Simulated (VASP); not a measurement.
Si:

```
Si
1.0
    -3.14161    3.37827    1.62128
     3.21884   -3.36605    1.73373
     3.59114    3.81557   -1.60014
Si
4
Direct
  0.17612 0.17593 0.35431
  0.82265 0.82084 0.64329
  0.17828 0.82184 0.00090
  0.82295 0.18140 0.00151
```

- Program: VASP 6.6.1
- Task: relaxation of cell and atoms
- Functional: LDA
- Potentials or basis: VASP PAW LDA potentials, release 64 (Si)
- Cutoff: 600 eV
- k mesh: 10 × 10 × 10
- Occupations: gaussian, width 0.03 eV
- Spin: no spin polarisation

At the start: pressure 4.8 GPa; volume 20.45 Å³/atom.

**Question.** Where does the relaxation end?

**Answer.** Over 18 steps the energy falls by 345.1 meV/atom and the volume is 20.81 Å³/atom (+1.8 %); space group P-1 (No. 2, to 0.1 Å) before, I4/mmm (No. 139, to 0.1 Å).

Step by step:
```
step  energy change (eV)  largest force (eV/Å)  pressure (GPa)  volume (Å³)
   1              0.0000                3.0606            4.78        81.80
   2             -0.7238                2.8649           -1.59        88.00
   3             -1.0906                1.1764           -2.26        85.85
   4             -1.2898                1.0905            0.52        83.07
   5             -1.2905                1.1185            0.78        82.85
   6             -1.3574                0.6702            0.33        82.85
   7             -1.3671                0.3957            0.39        82.85
   8             -1.3761                0.1088           -0.18        83.39
   9             -1.3763                0.0910           -0.11        83.32
  10             -1.3788                0.0434           -0.04        83.27
  11             -1.3791                0.0690           -0.01        83.24
  12             -1.3801                0.0515            0.03        83.21
  13             -1.3801                0.0574            0.04        83.21
  14             -1.3803                0.0225            0.00        83.26
  15             -1.3803                0.0171            0.00        83.26
  16             -1.3804                0.0106           -0.01        83.27
  17             -1.3804                0.0115           -0.01        83.27
  18             -1.3804                0.0065            0.00        83.26
```

Final structure:
```yaml
crystal:
  lattice:
    - [-3.30346, 3.30486, 1.90618]
    - [3.30160, -3.30445, 1.90890]
    - [3.30356, 3.30315, -1.90645]
  atoms:
    - { symbol: Si, position: [0.17854, 0.17872, 0.35761] }
    - { symbol: Si, position: [0.82112, 0.82096, 0.64241] }
    - { symbol: Si, position: [0.17897, 0.82138, 0.99996] }
    - { symbol: Si, position: [0.82137, 0.17894, 0.00001] }
```

The LDA cell relaxation behind this (4 atoms in its input) took 37 min of wall time on 4 MPI ranks of virtual AMD Turin. Command: `mpirun -np 4 vasp_std > vasp.out`. The host was shared with other jobs.
